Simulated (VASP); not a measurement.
Cr: relaxation of volume and atoms at fixed shape with PBEsol

Crystal: Cr.

```xyz
2
Lattice="2.8840 0.0000 0.0000 0.0000 2.8840 0.0000 0.0000 0.0000 2.8840" Properties=species:S:1:pos:R:3 pbc="T T T"
Cr    0.0000    0.0000    0.0000
Cr    1.4420    1.4420    1.4420
```

| Item | Value |
| --- | --- |
| Program | VASP 6.6.1 |
| Task | relaxation of volume and atoms at fixed shape |
| Functional | PBEsol |
| Potentials or basis | VASP PAW PBE potentials, release 64 (Cr_pv) |
| Cutoff | 600 eV |
| k mesh | 18 × 18 × 18 |
| Occupations | methfessel-paxton, width 0.1 eV |
| Spin | no spin polarisation |
| Dipole correction | no |
| Further INCAR settings | ALGO = Normal; EDIFF = 1e-07; IBRION = 2; EDIFFG = -0.01; NSW = 80; ISIF = 8 |

* Relaxed volume: 11.12 Å³/atom
* Relaxed cell: a = 2.812 Å, b = 2.812 Å, c = 2.812 Å, α = 90.00°, β = 90.00°, γ = 90.00°
* Space group after relaxing (to 0.05 Å): Im-3m (No. 229)
* Energy gained by relaxing: 53.4 meV/atom
* Ionic steps: 4
* Pressure after relaxing: -0.1 GPa
* Band gap on the k mesh: zero (band 12 reaches 12.56 eV, above the bottom of band 13 at 10.95 eV)

The path:
```csv
step,energy change (eV),largest force (eV/Å),pressure (GPa),volume (Å³)
1,0.0000,0.0000,-18.25,23.99
2,0.2525,0.0000,47.97,19.55
3,-0.1066,0.0000,-0.85,22.30
4,-0.1068,0.0000,-0.13,22.24
```

Final structure:
```cif
data_structure
_symmetry_space_group_name_H-M 'P 1'
_symmetry_Int_Tables_number 1
_cell_length_a 2.8124
_cell_length_b 2.8124
_cell_length_c 2.8124
_cell_angle_alpha 90.000
_cell_angle_beta 90.000
_cell_angle_gamma 90.000
_cell_volume 22.24
loop_
_atom_site_label
_atom_site_type_symbol
_atom_site_fract_x
_atom_site_fract_y
_atom_site_fract_z
_atom_site_occupancy
Cr1 Cr 0.00000 0.00000 0.00000 1
Cr2 Cr 0.50000 0.50000 0.50000 1
```

Levels at points of the mesh, in eV from the Fermi level:
| k point | band 8 | band 9 | band 10 | band 11 | band 12 | band 13 | band 14 | band 15 | band 16 |
| --- | --- | --- | --- | --- | --- | --- | --- | --- | --- |
| (0.00, 0.00, 0.00) | -4.61 | -4.61 | -0.98 | -0.98 | -0.98 | 1.15 | 1.15 | 2.58 | 2.58 |
| (0.50, 0.00, 0.00) | -4.07 | -1.98 | -1.98 | -0.44 | -0.44 | -0.44 | -0.44 | 0.70 | 0.70 |
| (0.50, 0.50, 0.00) | -4.67 | -2.62 | -2.62 | 1.17 | 1.17 | 1.19 | 1.19 | 1.52 | 1.52 |
| (0.50, 0.50, 0.50) | -2.45 | -2.45 | -2.45 | -2.45 | -2.45 | 1.58 | 1.58 | 1.58 | 1.58 |

Wall time 5.4 min on 1 thread of AMD EPYC 7R43 64-Core Processor (Zen 3), with other jobs on the host, peak memory 0.18 GiB.

Caveat: the PAW data sets were made with another functional, which shifts forces and pressure a little; the run has no spin polarisation. Spin polarisation is off, so any magnetic state and its effect on volume and gap are missing.
